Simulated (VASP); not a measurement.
Runs of VASP 6.6.1 on Co. The structure is that of space group Fm-3m (No. 225), or close to it. The cells are those of the table. 

| potentials or basis | cell | k mesh | cutoff (eV) | second run | gap on the mesh (eV) | pressure (GPa) |
| --- | --- | --- | --- | --- | --- | --- |
| VASP PAW LDA potentials, release 64 (Co) | a = 2.387 Å, angles 60.0°, 1 atom | 26 × 26 × 26 | 520 | - | none | -0.8 |
| VASP PAW LDA potentials, release 64 (Co) | a = 2.418 Å, angles 60.0°, 1 atom | 18 × 18 × 18 | 520 | - | none | (b) |
| VASP PAW LDA potentials, release 64 (Co) | a = 2.287 Å, angles 60.0°, 1 atom | 18 × 18 × 18 | 520 | - | none | 52.2 |
| VASP PAW LDA potentials, release 64 (Co_sv) | a = 2.354 Å, angles 60.0°, 1 atom | 18 × 18 × 18 | 600 | valence_matched | none | (a) |
| VASP PAW LDA potentials, release 64 (Co) | a = 2.387 Å, angles 60.0°, 1 atom | 18 × 18 × 18 | 520 | - | none | -0.9 |
| VASP PAW LDA potentials, release 64 (Co) | a = 2.321 Å, angles 60.0°, 1 atom | 18 × 18 × 18 | 520 | - | none | (c) |
| VASP PAW LDA potentials, release 64 (Co) | a = 2.354 Å, angles 60.0°, 1 atom | 18 × 18 × 18 | 520 | - | none | 12.9 |
| VASP PAW LDA potentials, release 64 (Co) | a = 2.479 Å, angles 60.0°, 1 atom | 18 × 18 × 18 | 520 | - | none | -27.2 |

Alike in all rows: task single point; level LDA; no spin polarisation; smearing fermi-dirac 0.1 eV.

Question: Fill in the values left out.

Answer: (a) 10.6; (b) -11.8; (c) 30.3.

Caveats: the run has no spin polarisation.

A gap of «none» marks levels without a gap at the run's occupations.

The runs don't all hold the same shells in valence.

Time and hardware: 7 timed runs behind this (LDA single point) took 10 to 31 s of wall time each (median 10 s), on one MPI rank of Intel Xeon Platinum 8375C (Ice Lake) or Intel Xeon Platinum 8488C (Sapphire Rapids). Launch command: `mpirun -np 1 vasp_std > vasp.out`. The hosts were shared, so the times are rough.
